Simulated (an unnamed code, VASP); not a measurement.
# BaCuBiTe3 in VASP and in the unnamed code

File INCAR:

```
SYSTEM = BaCuBiTe3
PREC = Accurate
ENCUT = 520
EDIFF = 1E-6
ISMEAR = 0
SIGMA = 0.05
LREAL = Auto
LASPH = .True.
NELM = 150
ALGO = Normal
ISIF = 2
LWAVE = .False.
LCHARG = .False.
LMAXMIX = 4
LDAU = .True.
LDAUTYPE = 2
LDAUL = -1 2 -1 -1
LDAUU = 0 4 0 0
LDAUJ = 0 0 0 0
LDAUPRINT = 1
GGA = PS
NBANDS = 186
LUSENCCL = .False.
```

Contents of KPOINTS:

```
Automatic mesh
0
Gamma
  2 2 2
  0 0 0
```

File POSCAR:

```
BaCuBiTe3
1.0
   -6.7132458448     -7.1513715720      0.0000000000
   -6.7132458448      7.1513715720      0.0000000000
    0.0000000000      0.0000000000    -11.5076042839
Ba Cu Bi Te
6 6 6 18
Direct
    0.2488995453      0.7511004547      0.7500000000
    0.9155662119      0.4177671214      0.7500000000
    0.5822328786      0.0844337881      0.7500000000
    0.7511004547      0.2488995453      0.2500000000
    0.4177671214      0.9155662119      0.2500000000
    0.0844337881      0.5822328786      0.2500000000
    0.5382711657      0.4617288343      0.7500000000
    0.2049378324      0.1283955010      0.7500000000
    0.8716044990      0.7950621676      0.7500000000
    0.4617288343      0.5382711657      0.2500000000
    0.1283955010      0.2049378324      0.2500000000
    0.7950621676      0.8716044990      0.2500000000
    0.0000000000      0.0000000000      0.5000000000
    0.6666666667      0.6666666667      0.5000000000
    0.3333333333      0.3333333333      0.5000000000
    0.0000000000      0.0000000000      1.0000000000
    0.6666666667      0.6666666667      1.0000000000
    0.3333333333      0.3333333333      1.0000000000
    0.6439479979      0.3560520021      0.5569289068
    0.3106146646      0.0227186687      0.5569289068
    0.9772813313      0.6893853354      0.5569289068
    0.3560520021      0.6439479979      0.4430710932
    0.0227186687      0.3106146646      0.4430710932
    0.6893853354      0.9772813313      0.4430710932
    0.6439479979      0.3560520021      0.9430710932
    0.3106146646      0.0227186687      0.9430710932
    0.9772813313      0.6893853354      0.9430710932
    0.3560520021      0.6439479979      0.0569289068
    0.0227186687      0.3106146646      0.0569289068
    0.6893853354      0.9772813313      0.0569289068
    0.9316287401      0.0683712599      0.7500000000
    0.5982954067      0.7350379266      0.7500000000
    0.2649620734      0.4017045933      0.7500000000
    0.0683712599      0.9316287401      0.2500000000
    0.7350379266      0.5982954067      0.2500000000
    0.4017045933      0.2649620734      0.2500000000
```

Input for the unnamed code:

```yaml
crystal:
  lattice:
    - [-6.7132458448, -7.151371572, 0.0]
    - [-6.7132458448, 7.151371572, 0.0]
    - [0.0, 0.0, -11.5076042839]
  atoms:
    - { symbol: Ba, position: [0.2488995453, 0.7511004547, 0.75] }
    - { symbol: Ba, position: [0.9155662119, 0.4177671214, 0.75] }
    - { symbol: Ba, position: [0.5822328786, 0.0844337881, 0.75] }
    - { symbol: Ba, position: [0.7511004547, 0.2488995453, 0.25] }
    - { symbol: Ba, position: [0.4177671214, 0.9155662119, 0.25] }
    - { symbol: Ba, position: [0.0844337881, 0.5822328786, 0.25] }
    - { symbol: Cu, position: [0.5382711657, 0.4617288343, 0.75] }
    - { symbol: Cu, position: [0.2049378324, 0.128395501, 0.75] }
    - { symbol: Cu, position: [0.871604499, 0.7950621676, 0.75] }
    - { symbol: Cu, position: [0.4617288343, 0.5382711657, 0.25] }
    - { symbol: Cu, position: [0.128395501, 0.2049378324, 0.25] }
    - { symbol: Cu, position: [0.7950621676, 0.871604499, 0.25] }
    - { symbol: Bi, position: [0.0, 0.0, 0.5] }
    - { symbol: Bi, position: [0.6666666667, 0.6666666667, 0.5] }
    - { symbol: Bi, position: [0.3333333333, 0.3333333333, 0.5] }
    - { symbol: Bi, position: [0.0, 0.0, 1.0] }
    - { symbol: Bi, position: [0.6666666667, 0.6666666667, 1.0] }
    - { symbol: Bi, position: [0.3333333333, 0.3333333333, 1.0] }
    - { symbol: Te, position: [0.6439479979, 0.3560520021, 0.5569289068] }
    - { symbol: Te, position: [0.3106146646, 0.0227186687, 0.5569289068] }
    - { symbol: Te, position: [0.9772813313, 0.6893853354, 0.5569289068] }
    - { symbol: Te, position: [0.3560520021, 0.6439479979, 0.4430710932] }
    - { symbol: Te, position: [0.0227186687, 0.3106146646, 0.4430710932] }
    - { symbol: Te, position: [0.6893853354, 0.9772813313, 0.4430710932] }
    - { symbol: Te, position: [0.6439479979, 0.3560520021, 0.9430710932] }
    - { symbol: Te, position: [0.3106146646, 0.0227186687, 0.9430710932] }
    - { symbol: Te, position: [0.9772813313, 0.6893853354, 0.9430710932] }
    - { symbol: Te, position: [0.3560520021, 0.6439479979, 0.0569289068] }
    - { symbol: Te, position: [0.0227186687, 0.3106146646, 0.0569289068] }
    - { symbol: Te, position: [0.6893853354, 0.9772813313, 0.0569289068] }
    - { symbol: Te, position: [0.9316287401, 0.0683712599, 0.75] }
    - { symbol: Te, position: [0.5982954067, 0.7350379266, 0.75] }
    - { symbol: Te, position: [0.2649620734, 0.4017045933, 0.75] }
    - { symbol: Te, position: [0.0683712599, 0.9316287401, 0.25] }
    - { symbol: Te, position: [0.7350379266, 0.5982954067, 0.25] }
    - { symbol: Te, position: [0.4017045933, 0.2649620734, 0.25] }
basis:
  ecutwfc: 420
kpoints:
  mp_grid: { grid: [2, 2, 2] }
hamiltonian:
  xc: pbesol
  hubbard: { sites: [{ species: Cu, l: d, u_eff: 4.0 }] }
scf:
  occupations: { method: gaussian, width: 0.05 }
output:
  forces: true
  stress: true
  eigenvalues: true
```

Alike in both runs: task single point; functional PBEsol; k mesh 2 × 2 × 2; occupations gaussian, width 0.05 eV; no spin polarisation; Hubbard terms Cu d U = 4.0 eV.

|  | VASP | unnamed code |
| --- | --- | --- |
| version | VASP 6.6.1 | unnamed code |
| potentials or method | VASP PAW PBE potentials, release 64 (Ba_sv, Cu, Bi_d, Te) | scalar-relativistic, plane waves, PAW |
| plane-wave cutoff (eV) | 520 | 420 |
| valence electrons in the cell | 324 | 552 |

VASP gave:

```
gap on the k mesh at the Fermi level (eV)                     : 0.95
least direct gap on the mesh (eV)                             : 0.99
pressure (GPa)                                                : 0.2
traceless stress, the component that is largest in VASP (GPa) : -0.01
rms of the force components (eV/Å)                            : 0.023
```

Question: Which values does the unnamed code return?

Answer: gap on the k mesh at the Fermi level (eV): 1.00; least direct gap on the mesh (eV): 1.01; pressure (GPa): 0.0; traceless stress, the component that is largest in VASP (GPa): -0.07; rms of the force components (eV/Å): 0.021.

VASP's potentials were made for PBE, not for PBEsol. The programs project onto different local orbitals, so the same U acts differently, and such runs can settle in different states. Atom by atom the forces differ by 0.015 eV/Å (rms over components). VASP's potentials hold 324 valence electrons a cell and the unnamed code's 552, so a difference there can come from the potentials and not from the codes.

Spin-orbit coupling is off throughout.

Time and hardware:

|  | VASP | unnamed code |
| --- | --- | --- |
| wall time | not given | 44 s |
| run on | 1 MPI rank | 8 threads |
| processor | AMD EPYC 7R13 (Zen 3) | Arm Neoverse V2 |
| GPUs | 1 NVIDIA H100 GPU | none |
| launch command | `mpirun -np 1 vasp_std > vasp.out` | `dft run input.yaml --threads 8 --pin off --max-ram 14336MiB --backend cpu --events-out ev --progress --plain --runs-dir out` |

Each time is that of a single run on a shared host, so it is rough. A run may also have computed things that aren't shown. The unnamed code was a development build.
